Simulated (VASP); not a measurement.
# In3Sb2As (Pmm2) in VASP: relaxation of cell and atoms with PBE

Aim: the relaxation of cell and atoms of In3Sb2As with PBE.

Program: VASP 6.6.1. These are calculated values, not measurements. Logs are shortened: lines on timing, memory, paths and dates and some standing lists are left out, and cuts for length are marked.

## Step 1: The cell of the first run

Symmetry: Pmm2, No. 25, orthorhombic system. Conventional cell: a = 3.014 Å, b = 18.395 Å, c = 3.011 Å, α = 90.00°, β = 90.00°, γ = 90.00°. In (site symmetry m) has 5 As at 2.96 to 4.41 Å and 8 In at 3.01 to 4.26 Å and 5 Sb at 3.13 to 4.39 Å within 4.5 Å. Within 4.0 Å of In (site symmetry mm2) lie 4 In at 3.01 Å and 2 Sb at 3.13 Å. Sb (site symmetry m) has 4 Sb at 3.01 Å and 2 In at 3.13 Å within 4.0 Å. Within 4.5 Å of As (site symmetry mm2) lie 10 In at 2.96 to 4.41 Å and 8 As at 3.01 to 4.26 Å.

## Step 2: Relaxation of cell and atoms, PBE

Input file INCAR:

```
ALGO = Fast
EDIFF = 1E-6
EDIFFG = -0.01
ENCUT = 600
GGA = PE
IBRION = 2
ISIF = 3
ISMEAR = 0
LASPH = True
LCHARG = False
LREAL = False
LWAVE = False
NELM = 80
NSW = 100
PREC = Accurate
SIGMA = 0.1
```

Input file KPOINTS:

```
k-points
0
Gamma
  12 2 12
```

Input file POSCAR:

```
In3Sb2As
1.0
    3.0136320578      0.0000000000      0.0000000000
    0.0000000000     18.3945659165      0.0000000000
    0.0000000000      0.0000000000      3.0110387393
In Sb As
3 2 1
Direct
    0.0000000000      0.1599909511      0.9091714921
    0.0000000000      0.5000000000      0.8401477393
    0.0000000000      0.8400090489      0.9091714921
    0.0000000000      0.3301371633      0.8862774989
    0.0000000000      0.6698628367      0.8862774989
    0.0000000000      0.0000000000      0.8189542787
```

Potentials or basis: VASP PAW PBE potentials, release 64 (In_d, Sb, As).

On the command line:

```
> cat potpaw_PBE.64/In_d/POTCAR potpaw_PBE.64/Sb/POTCAR potpaw_PBE.64/As/POTCAR > POTCAR
> mpirun -np 1 vasp_std > vasp.out
```

OUTCAR:

```text
EDIFF = 1E-6
   EDIFFG = -0.01
   ENCUT = 600
   GGA = PE
   IBRION = 2
   ISIF = 3
   ISMEAR = 0
   LASPH = True
   LREAL = False
   NELM = 80
   NSW = 100
   PREC = Accurate

 ion  position               nearest neighbor table
   1  0.000  0.160  0.909-   6 2.96   4 3.13
   2  0.000  0.500  0.840-   4 3.13   5 3.13
   3  0.000  0.840  0.909-   6 2.96   5 3.13
   4  0.000  0.330  0.886-   2 3.13   1 3.13
   5  0.000  0.670  0.886-   2 3.13   3 3.13
   6  0.000  0.000  0.819-   1 2.96   3 2.96

  LATTYP: Found a simple orthorhombic cell.
 ALAT       =     3.0110387393
 B/A-ratio  =     1.0008612704
 C/A-ratio  =     6.1090432602

  Lattice vectors:

 A1 = (   0.0000000000,   0.0000000000,   3.0110387393)
 A2 = (   3.0136320578,   0.0000000000,   0.0000000000)
 A3 = (   0.0000000000,  18.3945659165,   0.0000000000)

Analysis of symmetry for initial positions (statically):
=====================================================================
 Subroutine PRICEL returns:
 Original cell was already a primitive cell.

 Routine SETGRP: Setting up the symmetry group for a
 simple orthorhombic supercell.

 Subroutine GETGRP returns: Found  4 space group operations
 (whereof  4 operations were pure point group operations)
 out of a pool of  8 trial point group operations.

The static configuration has the point symmetry C_2v.

Analysis of symmetry for dynamics (positions and initial velocities):
=====================================================================
 Subroutine PRICEL returns:
 Original cell was already a primitive cell.

 Routine SETGRP: Setting up the symmetry group for a
 simple orthorhombic supercell.

 Subroutine GETGRP returns: Found  4 space group operations
 (whereof  4 operations were pure point group operations)
 out of a pool of  8 trial point group operations.

The dynamic configuration has the point symmetry C_2v.

 Subroutine INISYM returns: Found  4 space group operations
 (whereof  4 operations are pure point group operations),
 and found     1 'primitive' translations

----------------------------------------------------------------------------------------

                                     Primitive cell

  volume of cell :     166.9153

  direct lattice vectors                    reciprocal lattice vectors
     3.013632058  0.000000000  0.000000000     0.331825512  0.000000000  0.000000000
     0.000000000 18.394565916  0.000000000     0.000000000  0.054363881  0.000000000
     0.000000000  0.000000000  3.011038739     0.000000000  0.000000000  0.332111303

  length of vectors
     3.013632058 18.394565916  3.011038739     0.331825512  0.054363881  0.332111303

  position of ions in fractional coordinates (direct lattice)
     0.000000000  0.159990951  0.909171492
     0.000000000  0.500000000  0.840147739
     0.000000000  0.840009049  0.909171492
     0.000000000  0.330137163  0.886277499
     0.000000000  0.669862837  0.886277499
     0.000000000  0.000000000  0.818954279

  ion indices of the primitive-cell ions
   primitive index   ion index
                 1           1
                 2           2
                 3           3
                 4           4
                 5           5
                 6           6

----------------------------------------------------------------------------------------

 KPOINTS: k-points

Automatic generation of k-mesh.
 Grid dimensions read from file:
 generate k-points for:   12    2   12

 Generating k-lattice:

  Cartesian coordinates                     Fractional coordinates (reciprocal lattice)
     0.027652126  0.000000000  0.000000000     0.083333333  0.000000000  0.000000000
     0.000000000  0.027181941  0.000000000     0.000000000  0.500000000  0.000000000
     0.000000000  0.000000000  0.027675942     0.000000000  0.000000000  0.083333333

  Length of vectors
     0.027652126  0.027181941  0.027675942

  Shift w.r.t. Gamma in fractional coordinates (k-lattice)
     0.000000000  0.000000000  0.000000000

 Subroutine IBZKPT returns following result:
 ===========================================

 Found     98 irreducible k-points:

 Following reciprocal coordinates:
            Coordinates               Weight
  0.000000  0.000000  0.000000      1.000000
  0.083333  0.000000  0.000000      2.000000
  0.166667  0.000000  0.000000      2.000000
  0.250000  0.000000  0.000000      2.000000
  0.333333  0.000000  0.000000      2.000000
  0.416667  0.000000  0.000000      2.000000
[... 16 lines left out ...]
  0.083333  0.500000  0.083333      4.000000
  0.166667  0.500000  0.083333      4.000000
 [... further k-points ...]
   k-points           NKPTS =     98   k-points in BZ     NKDIM =     98   number of bands    NBANDS=     32
   number of dos      NEDOS =    301   number of ions     NIONS =      6
   total plane-waves  NPLWV =  86400
   dimension x,y,z NGX =    24 NGY =  150 NGZ =   24
   dimension x,y,z NGXF=    48 NGYF=  300 NGZF=   48
   ions per type =               3   2   1
   NGX,Y,Z   is equivalent  to a cutoff of  13.24, 13.56, 13.25 a.u.
   NGXF,Y,Z  is equivalent  to a cutoff of  26.48, 27.11, 26.50 a.u.
 SYSTEM =  unknown system
   PREC   = accura    normal or accurate (medium, high low for compatibility)
   ISTART =      0    job   : 0-new  1-cont  2-samecut
   ICHARG =      2    charge: 1-file 2-atom 10-const
   ISPIN  =      1    spin polarized calculation?
   LNONCOLLINEAR =      F non collinear calculations
   LSORBIT =      F    spin-orbit coupling
   LASPH  =      T    aspherical Exc in radial PAW
   ENCUT  =  600.0 eV  44.10 Ry    6.64 a.u.   6.02 36.74  6.01*2*pi/ulx,y,z
   NELM   =     80;   NELMIN=  2; NELMDL= -5     # of ELM steps
   EDIFF  = 0.1E-05   stopping-criterion for ELM
   LREAL  =      F    real-space projection
   EDIFFG = -.1E-01   stopping-criterion for IOM
   NSW    =    100    number of steps for IOM
   IBRION =      2    ionic relax: 0-MD 1-quasi-New 2-CG
   NFREE  =      1    steps in history (QN), initial steepest desc. (CG)
   ISIF   =      3    stress and relaxation
   ISYM   =      2    0-nonsym 1-usesym 2-fastsym
   POTIM  = 0.5000    time-step for ionic-motion
   TEBEG  =    0.0;   TEEND  =   0.0 temperature during run
   PSTRESS=    0.0 pullay stress
   NELECT =      54.0000    total number of electrons
   NUPDOWN=      -1.0000    fix difference up-down
   EMIN   =  10.00;   EMAX   =-10.00  energy-range for DOS
   EFERMI =   0.00;   METHOD = LEGACY
   ISMEAR =     0;   SIGMA  =   0.10  broadening in eV -4-tet -1-fermi 0-gaus
   EFERMI_NEDOS =   21; number of points for ismear=-14 and -15
   IALGO  =     68    algorithm
   IMIX   =      4    mixing-type and parameters
     AMIX     =   0.40;   BMIX     =  1.00
     AMIX_MAG =   1.60;   BMIX_MAG =  1.00
  volume/ion in A,a.u.               =      27.82       187.73
  Fermi-wavevector in a.u.,A,eV,Ry     =   1.123847  2.123764 17.184610  1.263033
  Thomas-Fermi vector in A             =   2.260516
   LORBIT       =      0    0 simple, 1 ext, 2 COOP (PROOUT), +10 PAW based schemes
   GGA     = PE    functional components
   LHFCALC =     F    Hartree Fock is set to
   AEXX    =    0.0000 exact exchange contribution
   IVDW    =     0    specifies the selected vdW correction
   LEPSILON=     F    determine dielectric tensor
   LRPA    =     F    only Hartree local field effects (RPA)
 conjugate gradient relaxation of ions
 non-spin polarized calculation
 RMM-DIIS sequential band-by-band and
 Gauss-broadening in eV      SIGMA  =   0.10
  energy-cutoff  :      600.00
  volume of cell :      166.92
 maximum number of plane-waves:      5628
   NGX = 13   NGY = 73   NGZ = 13

--------------------------------------- Ionic step        1  -------------------------------------------

 number of electron      53.9999997 magnetization

 Free energy of the ion-electron system (eV)
  ---------------------------------------------------
  ext. energy  EPLUGINS =         0.00000000
  ---------------------------------------------------
  free energy    TOTEN  =       -20.03315803 eV

  energy without entropy =      -20.02567232  energy(sigma->0) =      -20.02941518

------------------------ aborting loop because EDIFF is reached ----------------------------------------

  FORCE on cell =-STRESS in cart. coord.  units (eV):
  Direction    XX          YY          ZZ          XY          YZ          ZX
  --------------------------------------------------------------------------------------
  -------------------------------------------------------------------------------------
  Total        1.0739547     -1.0313281      1.3148293      0.0000000      0.0000000      0.0000000
  in kB       10.3086172     -9.8994557     12.6207120      0.0000000      0.0000000      0.0000000
  external PRESSURE =       4.3432912 kB  Pullay stress =       0.0000000 kB
[... 101 lines left out ...]
  FREE ENERGIE OF THE ION-ELECTRON SYSTEM (eV)
  ---------------------------------------------------
  free  energy   TOTEN  =       -20.0507715948 eV

  energy  without entropy=      -20.0410854028  energy(sigma->0) =      -20.04592850

[... ionic steps 4 to 19 ...]

--------------------------------------- Ionic step       20  -------------------------------------------

 number of electron      53.9999993 magnetization

------------------------ aborting loop because EDIFF is reached ----------------------------------------

  FORCE on cell =-STRESS in cart. coord.  units (eV):
  Direction    XX          YY          ZZ          XY          YZ          ZX
  --------------------------------------------------------------------------------------
  -------------------------------------------------------------------------------------
  Total       -0.0242112      0.0053118      0.0238243      0.0000000      0.0000000      0.0000000
  in kB       -0.2307072      0.0506158      0.2270207      0.0000000      0.0000000      0.0000000
  external PRESSURE =       0.0156431 kB  Pullay stress =       0.0000000 kB
[... 65 lines left out ...]
  energy  without entropy=      -20.0512739430  energy(sigma->0) =      -20.05594051

--------------------------------------- Ionic step       22  -------------------------------------------

 number of electron      53.9999993 magnetization

 Free energy of the ion-electron system (eV)
  ---------------------------------------------------
  ext. energy  EPLUGINS =         0.00000000
  ---------------------------------------------------
  free energy    TOTEN  =       -20.06063834 eV

  energy without entropy =      -20.05132017  energy(sigma->0) =      -20.05597925

 E-fermi :   6.3253     XC(G=0):  -9.7155

 val. band max:        6.2794913051   @ k =   0.4167   0.5000   0.5000
 cond. band min:       6.3295877387   @ k =   0.0833   0.5000   0.2500
 fundamental gap:      0.0500964337
 Fermi energy:         6.3252597404

 k-point     1 :       0.0000    0.0000    0.0000
  band No.  band energies     occupation
      1      -8.6818      2.00000
      2      -8.6590      2.00000
      3      -8.6590      2.00000
      4      -8.4361      2.00000
      5      -8.4214      2.00000
      6      -8.3993      2.00000
[... 829 lines left out ...]
     31      10.0912      0.00000
     32      10.7826      0.00000

 [... further k-points ...]
[... 5 lines left out ...]
  --------------------------------------------------------------------------------------
  -------------------------------------------------------------------------------------
  Total        0.0132297      0.0114031      0.0263060      0.0000000      0.0000000      0.0000000
  in kB        0.1260656      0.1086600      0.2506700      0.0000000      0.0000000      0.0000000
  external PRESSURE =       0.1617986 kB  Pullay stress =       0.0000000 kB
[... 21 lines left out ...]
  FREE ENERGIE OF THE ION-ELECTRON SYSTEM (eV)
  ---------------------------------------------------
  free  energy   TOTEN  =       -20.0606383361 eV

  energy  without entropy=      -20.0513201727  energy(sigma->0) =      -20.05597925

 reached required accuracy - stopping structural energy minimisation
```

It took 2.5 h on 1 thread of Oxide Virtual Turin-like, shared host; peak memory 0.73 GiB.

What came out:

- Free energy: -20.0606 eV
- Relaxed volume: 28.02 Å³/atom
- Relaxed cell: a = 3.038 Å, b = 18.208 Å, c = 3.040 Å, α = 90.00°, β = 90.00°, γ = 90.00°
- Space group after relaxing (to 0.1 Å): Pmm2 (No. 25)
- Energy gained by relaxing: 4.6 meV/atom
- Ionic steps: 22
- Pressure after relaxing: 0.0 GPa
- Largest force after relaxing: 0.009 eV/Å
- Band gap on the k mesh: zero (bands 27 and 28 overlap by 4.76 eV)

Forces on the atoms (eV/Å):
```
In   0.000 -0.009  0.002
In   0.000  0.000  0.008
In   0.000  0.009  0.002
Sb   0.000  0.004 -0.003
Sb   0.000 -0.004 -0.003
As   0.000  0.000 -0.007
```

The path:
```tsv
step	energy change (eV)	largest force (eV/Å)	pressure (GPa)	volume (Å³)
1	0.0000	0.1909	0.43	166.92
2	-0.0176	0.1842	-0.21	168.73
3	-0.0176	0.1820	-0.22	168.78
4	-0.0214	0.1450	-0.05	168.05
5	-0.0219	0.0494	0.50	166.34
6	-0.0232	0.0868	0.28	167.12
7	-0.0257	0.0405	0.22	167.64
8	-0.0264	0.0533	0.01	168.38
9	-0.0265	0.0512	-0.01	168.26
10	-0.0265	0.0500	0.01	168.19
11	-0.0265	0.0502	0.00	168.21
12	-0.0267	0.0416	-0.01	168.23
13	-0.0271	0.0173	-0.02	168.29
14	-0.0272	0.0139	-0.03	168.30
15	-0.0273	0.0127	-0.01	168.24
16	-0.0274	0.0133	0.00	168.18
17	-0.0274	0.0142	0.04	168.07
18	-0.0274	0.0173	-0.01	168.15
19	-0.0274	0.0138	0.01	168.13
20	-0.0274	0.0168	0.00	168.14
21	-0.0274	0.0164	0.00	168.14
22	-0.0275	0.0094	0.02	168.14
```

Final structure:
```xyz
6
Lattice="3.0377 0.0000 0.0000 0.0000 18.2076 0.0000 0.0000 0.0000 3.0399" Properties=species:S:1:pos:R:3 pbc="T T T"
In    0.0000    2.8556    2.7628
In    0.0000    9.1038    2.5618
In    0.0000   15.3520    2.7628
Sb    3.0377    5.9964    2.6912
Sb    0.0000   12.2112    2.6912
As    0.0000    0.0000    2.4897
```

Levels at points of the mesh, in eV from the Fermi level:
```
           k point  band 23  band 24  band 25  band 26  band 27  band 28  band 29  band 30  band 31  band 32
(0.00, 0.00, 0.00)    -2.29    -2.20     1.96     1.99     3.22     3.23     4.52     4.54     4.60     4.62
(0.50, 0.00, 0.00)    -4.33    -3.23    -2.27    -2.24    -2.22    -1.50     0.36     0.44     3.16     4.49
(0.00, 0.50, 0.00)    -3.75    -0.79     0.34     3.22     3.23     3.91     4.31     4.52     4.53     4.60
(0.50, 0.50, 0.00)    -4.01    -3.84    -2.44    -1.90    -1.63    -1.28    -1.19     1.76     3.26     3.45
(0.00, 0.00, 0.50)    -4.36    -3.20    -2.38    -2.23    -2.14    -1.52     0.38     0.45     3.04     4.53
(0.50, 0.00, 0.50)    -2.52    -2.49    -1.57    -1.13    -0.07     0.52     0.52     0.53     0.54     0.88
(0.00, 0.50, 0.50)    -4.00    -3.78    -2.49    -1.92    -1.65    -1.23    -1.18     1.72     3.15     3.57
(0.50, 0.50, 0.50)    -2.51    -2.47    -1.63    -0.85    -0.52     0.35     0.35     0.81     0.81     0.95
```

Caveat: spin-orbit coupling is left out, which moves the levels of the heavy elements.

The gap in the log of VASP goes by the Fermi energy; the results here count the filled bands.